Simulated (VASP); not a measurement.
AlP2:

```
CELL_PARAMETERS angstrom
1.69782 0.98024 5.12787
-1.69782 0.98024 5.12787
0.00000 -1.96048 5.12787
ATOMIC_POSITIONS crystal
Al 0.00000 0.00000 0.00000
P 0.75000 0.75000 0.75000
P 0.25000 0.25000 0.25000
```

```yaml
Program: VASP 6.6.1
Task: relaxation of cell and atoms
Functional: PBE
Potentials_or_basis: VASP PAW PBE potentials, release 64 (Al, P)
Cutoff: 500 eV
k_mesh: 6 × 6 × 6
Occupations: gaussian, width 0.1 eV
Spin: no spin polarisation
```

At the start: pressure 12.1 GPa; volume 17.07 Å³/atom.

Where does the relaxation end?

Over 31 steps the energy falls by 337.5 meV/atom and the volume is 16.16 Å³/atom (-5.3 %); space group R-3m (No. 166, to 0.1 Å) before and after.

The path:
```
step  energy change (eV)  largest force (eV/Å)  pressure (GPa)  volume (Å³)
   1              0.0000                1.8241           12.13        51.21
   2             -0.2673                0.0264           -7.08        61.35
   3             -0.3443                0.4724           -2.31        57.68
   4             -0.4460                0.6050           -2.28        56.49
   5             -0.8263                0.7543           -0.59        52.70
   6             -0.1989                1.0374           17.97        44.15
   7             -0.8554                0.4399            2.88        50.42
   8             -0.8105                0.5689           -2.03        52.70
   9             -0.8716                0.0849            1.04        51.13
  10             -0.8716                0.0599            0.93        51.17
  11             -0.8805                0.1592           -0.54        52.04
  12             -0.8807                0.1703           -0.73        52.16
  13             -0.8907                0.2554           -0.43        51.83
  14             -0.9280                0.4505            0.15        50.75
  15             -0.9301                0.5617            0.41        50.36
  16             -0.9374                0.7197            0.54        49.56
  17             -0.9398                0.7138            0.49        49.50
  18             -0.9460                0.7074            0.39        49.33
  19             -0.9554                0.7053            0.19        48.98
  20             -0.9609                0.6121            0.00        48.24
  21             -0.9617                0.6725            0.07        48.52
  22             -0.9740                0.5880            0.04        48.48
  23             -1.0007                0.3085            0.04        48.34
  24             -1.0019                0.3381            0.58        48.08
  25             -1.0105                0.0037            0.23        48.21
  26             -1.0105                0.0191            0.24        48.20
  27             -1.0110                0.0137            0.17        48.26
  28             -1.0120                0.0002           -0.05        48.45
  29             -1.0116                0.0093           -0.49        48.82
  30             -1.0123                0.0059           -0.21        48.58
  31             -1.0124                0.0017           -0.02        48.49
```

Final structure:
```yaml
crystal:
  lattice:
    - [1.70713, 0.98561, 4.80341]
    - [-1.70713, 0.98561, 4.80341]
    - [0.00000, -1.97122, 4.80341]
  atoms:
    - { symbol: Al, position: [0.00000, 0.00000, 0.00000] }
    - { symbol: P, position: [0.77849, 0.77849, 0.77849] }
    - { symbol: P, position: [0.22151, 0.22151, 0.22151] }
```

Caveat: the k points lie up to 0.36 Å⁻¹ apart in the final cell, too coarse for converged energies and pressures of a metal; an odd number of electrons without spin polarisation forces a metal; a magnetic or distorted state may lie lower.

Run time: the PBE cell relaxation behind this (3 atoms in its input) needed 7.3 min of wall time on one MPI rank of Intel Xeon (Emerald Rapids). The command was `mpirun -np 1 vasp_std > vasp.out`. The host was shared with other jobs.
